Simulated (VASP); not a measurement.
Here is a VASP 6.6.1 calculation.

Contents of INCAR:

```
ALGO = Normal
EDIFF = 1E-6
ENCUT = 520
GGA = PS
GGA_COMPAT = False
ISIF = 2
ISMEAR = -1
ISPIN = 2
ISYM = -1
LASPH = True
LCHARG = True
LELF = True
LORBIT = 11
LREAL = Auto
LVHAR = True
LWAVE = False
MAGMOM = 0 0 0 0 0 0 0 0.182 0 0 0 0 0 0 0 0 0 0.182 0 0 0 0 0 0 0.182 0.182 0 0 0 0 0 0 0 0 0.182 0 0 0 0 0 0.182 0 0.182 0 0 0 0 0 0 0 0 0 0.182 0 0 0 0.182 0 0 0 0.182 0 0 0 0.182
NBANDS = 172
NELECT = 258.0
NELM = 200
PREC = Accurate
SIGMA = 0.05
```

File KPOINTS:

```
explicit points
1
Reciprocal
  0.25000000   0.25000000   0.25000000 1
```

File POSCAR:

```
Si64C
1.0
   10.8655790000      0.0000000000      0.0000000000
    0.0000000000     10.8655790000      0.0000000000
    0.0000000000      0.0000000000     10.8655790000
Si C
64 1
Direct
    0.0019020000      0.9981890000      0.9980370000
    0.0049170000      0.0019560000      0.4994870000
    0.0049190000      0.4996010000      0.0018740000
    0.9808750000      0.5139250000      0.5137010000
    0.5014880000      0.9993800000      0.9993980000
    0.5023750000      0.9994150000      0.5016940000
    0.5023150000      0.5017210000      0.9993970000
    0.5096590000      0.5035230000      0.5034930000
    0.1301960000      0.1214770000      0.1214680000
    0.1318670000      0.1363180000      0.6129350000
    0.1318050000      0.6127580000      0.1365270000
    0.1302200000      0.6248600000      0.6248550000
    0.6314900000      0.1214930000      0.1215280000
    0.6282540000      0.1239480000      0.6255360000
    0.6281880000      0.6256290000      0.1238680000
    0.6308640000      0.6292430000      0.6293420000
    0.2529280000      0.2511930000      0.9997280000
    0.2731190000      0.2611660000      0.4892280000
    0.2506610000      0.7459370000      0.0052480000
    0.2532390000      0.7509810000      0.4999050000
    0.7519370000      0.2473000000      0.9946410000
    0.7507030000      0.2503860000      0.5006970000
    0.7532890000      0.7501330000      0.9996770000
    0.7504090000      0.7562330000      0.5023110000
    0.3858980000      0.3695560000      0.1213850000
    0.3866810000      0.3802770000      0.6298790000
    0.3772990000      0.8747670000      0.1247660000
    0.3769310000      0.8761970000      0.6264850000
    0.8704220000      0.3779320000      0.1186460000
    0.8692120000      0.3738520000      0.6323330000
    0.8809860000      0.8711400000      0.1246040000
    0.8806180000      0.8771980000      0.6252580000
    0.2529090000      0.9997450000      0.2512390000
    0.2507410000      0.0051350000      0.7460640000
    0.2731460000      0.4890000000      0.2614000000
    0.2532690000      0.4998710000      0.7509090000
    0.7519710000      0.9946280000      0.2473330000
    0.7533070000      0.9997420000      0.7500430000
    0.7506540000      0.5007990000      0.2502920000
    0.7505240000      0.5022850000      0.7562770000
    0.3859430000      0.1213510000      0.3696060000
    0.3773790000      0.1247970000      0.8747720000
    0.3866120000      0.6299030000      0.3803080000
    0.3768870000      0.6265020000      0.8761850000
    0.8705000000      0.1188220000      0.3777920000
    0.8809640000      0.1247500000      0.8709980000
    0.8691220000      0.6324700000      0.3737830000
    0.8806620000      0.6254020000      0.8771410000
    0.9836900000      0.2346980000      0.2344370000
    0.0053420000      0.2518150000      0.7470600000
    0.0052510000      0.7471340000      0.2516990000
    0.0033670000      0.7495710000      0.7494440000
    0.5099570000      0.2478660000      0.2478670000
    0.5040700000      0.2479630000      0.7518150000
    0.5039890000      0.7518260000      0.2479600000
    0.5014500000      0.7518810000      0.7518690000
    0.0576720000      0.3749260000      0.3745260000
    0.1282780000      0.3752920000      0.8748840000
    0.1282280000      0.8748750000      0.3752610000
    0.1290360000      0.8741550000      0.8742230000
    0.6283070000      0.3757400000      0.3756770000
    0.6257660000      0.3759610000      0.8758580000
    0.6257590000      0.8758360000      0.3759670000
    0.6285300000      0.8754290000      0.8753580000
    0.2217060000      0.3758990000      0.3761810000
```

Potentials or basis: VASP PAW PBE potentials, release 64 (Si, C).

Command:

```sh
$ cat potpaw_PBE.64/Si/POTCAR potpaw_PBE.64/C/POTCAR > POTCAR
$ mpirun -np 1 vasp_std > vasp.out
```

Predict the site moments.

Si -0.00, +0.01, +0.00, -0.01, +0.02 (each value once); C +0.16 μB.

What does it give for the net moment?

0.47 μB per cell.

Forces in eV/Å, atoms in the order of the input:
```
Si   0.018  0.013  0.016
Si   0.011  0.019  0.018
Si   0.013  0.014  0.019
Si  -0.015  0.005  0.014
Si  -0.002  0.000 -0.001
Si   0.028 -0.020 -0.016
Si   0.028 -0.021 -0.018
Si   0.000  0.025  0.026
Si  -0.002  0.041  0.040
Si   0.015  0.003  0.009
Si   0.017  0.012  0.000
Si   0.008 -0.018 -0.020
Si  -0.013  0.002  0.003
Si  -0.016 -0.001 -0.010
Si  -0.016 -0.010  0.000
Si   0.003 -0.013 -0.015
Si   0.016 -0.028 -0.016
Si   0.055 -0.036  0.004
Si  -0.014  0.012  0.028
Si   0.019  0.011  0.029
Si  -0.018  0.057 -0.001
Si  -0.007 -0.014  0.025
Si   0.003  0.004  0.007
Si   0.005  0.010  0.013
Si  -0.051  0.079  0.025
Si  -0.041 -0.064 -0.013
Si  -0.038 -0.005 -0.005
Si  -0.012 -0.027 -0.026
Si   0.006 -0.076 -0.003
Si   0.010  0.001 -0.018
Si   0.010  0.002 -0.008
Si   0.008 -0.004 -0.008
Si   0.018 -0.017 -0.031
Si  -0.014  0.028  0.013
Si   0.051  0.001 -0.031
Si   0.019  0.030  0.015
Si  -0.017  0.001  0.056
Si   0.003  0.006  0.005
Si  -0.006  0.024 -0.013
Si   0.003  0.011  0.010
Si  -0.054  0.030  0.075
Si  -0.039 -0.008 -0.006
Si  -0.040 -0.013 -0.064
Si  -0.014 -0.025 -0.029
Si   0.009  0.000 -0.079
Si   0.012 -0.009  0.004
Si   0.005 -0.014 -0.003
Si   0.008 -0.008 -0.006
Si  -0.031  0.009  0.018
Si  -0.002  0.010  0.007
Si   0.001  0.007  0.013
Si   0.019  0.021  0.025
Si   0.019 -0.015 -0.013
Si   0.012  0.032  0.008
Si   0.014  0.010  0.030
Si  -0.022  0.017  0.019
Si   0.064 -0.013 -0.010
Si  -0.005 -0.021 -0.005
Si  -0.005 -0.006 -0.022
Si   0.001 -0.016 -0.015
Si  -0.007 -0.020 -0.022
Si   0.003 -0.018  0.003
Si   0.002  0.003 -0.021
Si   0.004 -0.005 -0.006
C   -0.043 -0.008 -0.022
```

Caveat: the cell carries a net charge on a neutralising background, which shifts energy and pressure; the PAW data sets were made with another functional, which shifts forces and pressure a little.

The PBEsol single point behind this (65 atoms in its input) took 28 min of wall time on one MPI rank of Intel Xeon 6975P-C (Granite Rapids). The host was shared, so the time is rough.
